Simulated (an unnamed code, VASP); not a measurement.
## Two plane-wave programs on Cd2SnO3

File INCAR:

```
SYSTEM = Cd2SnO3
  PREC = Accurate
  ENCUT = 520
  EDIFF = 1E-6
  ISMEAR = 0
  SIGMA = 0.1
  LREAL = .False.
  LASPH = .True.
  NELM = 100
  ALGO = Normal
  ISIF = 2
  LWAVE = .False.
  LCHARG = .True.
  GGA = PE
  LELF = .True.
  LVHAR = .True.
  NBANDS = 37
```

Contents of KPOINTS:

```
regular mesh
0
Gamma
  6 6 2
  0 0 0
```

Contents of POSCAR:

```
Cd2SnO3
1.0
    4.0925967300      0.0000000000      0.0000000000
   -2.0462983600      3.5442927300      0.0000000000
    0.0000000000      0.0000000000      8.2605222400
Cd Sn O
2 1 3
Direct
    0.6666666700      0.3333333300      0.2494100000
    0.6666666700      0.3333333300      0.7505900000
    0.0000000000      0.0000000000      0.0000000000
    0.0000000000      0.0000000000      0.5000000000
    0.3333333300      0.6666666700      0.0000000000
    0.3333333300      0.6666666700      0.5000000000
```

Input for the unnamed code:

```yaml
crystal:
  lattice:
    - [4.09259673, 0.0, 0.0]
    - [-2.04629836, 3.54429273, 0.0]
    - [0.0, 0.0, 8.26052224]
  atoms:
    - { symbol: Cd, position: [0.66666667, 0.33333333, 0.24941] }
    - { symbol: Cd, position: [0.66666667, 0.33333333, 0.75059] }
    - { symbol: Sn, position: [0.0, 0.0, 0.0] }
    - { symbol: O, position: [0.0, 0.0, 0.5] }
    - { symbol: O, position: [0.33333333, 0.66666667, 0.0] }
    - { symbol: O, position: [0.33333333, 0.66666667, 0.5] }
basis:
  ecutwfc: 420
kpoints:
  mp_grid: { grid: [6, 6, 2] }
hamiltonian:
  xc: pbe
scf:
  occupations: { method: gaussian, width: 0.1 }
  lower_state_search: "off"
output:
  forces: true
  stress: true
  eigenvalues: true
```

Change from the starting cell: species swapped into the La2Al3Ge type (P-6m2, No. 187).

Alike in both runs: task single point; functional PBE; k mesh 6 × 6 × 2; occupations gaussian, width 0.1 eV; no spin polarisation.

|  | VASP | unnamed code |
| --- | --- | --- |
| version | VASP 6.6.1 | unnamed code |
| potentials or method | VASP PAW PBE potentials, release 64 (Cd, Sn_d, O) | scalar-relativistic, plane waves, PAW |
| plane-wave cutoff (eV) | 520 | 420 |
| valence electrons in the cell | 56 | 72 |

The unnamed code gave:

| Property | Result |
| --- | --- |
| gap on the k mesh at the Fermi level (eV) | none |
| pressure (GPa) | -8.1 |
| traceless stress, the component that is largest in VASP (GPa) | 2.39 |
| rms of the force components (eV/Å) | 0.619 |

Question: What did VASP give for the same quantities?

Answer: gap on the k mesh at the Fermi level (eV): none; pressure (GPa): -8.0; traceless stress, the component that is largest in VASP (GPa): 2.37; rms of the force components (eV/Å): 0.621.

Atom by atom the forces differ by 0.001 eV/Å (rms over components). A gap of «none» marks a metal or a gap that the smearing closes. With one functional, cell and mesh, what is left measures potentials, basis and numerics. VASP's potentials hold 56 valence electrons a cell and the unnamed code's 72, so a difference there can come from the potentials and not from the codes.

The k mesh is coarse, so the values compare programs but aren't converged.

How long it took:

- unnamed code: 7.8 s of wall time on 1 thread of an Intel Xeon at 2.7 GHz, started by `dft run input.yaml --threads 1 --pin off --max-ram 2560MiB --backend cpu --events-out ev --progress --plain --runs-dir out`.

Each run was timed once on a host shared with other jobs, which can slow it. A time includes anything else that the run computed. The unnamed code was a development build.
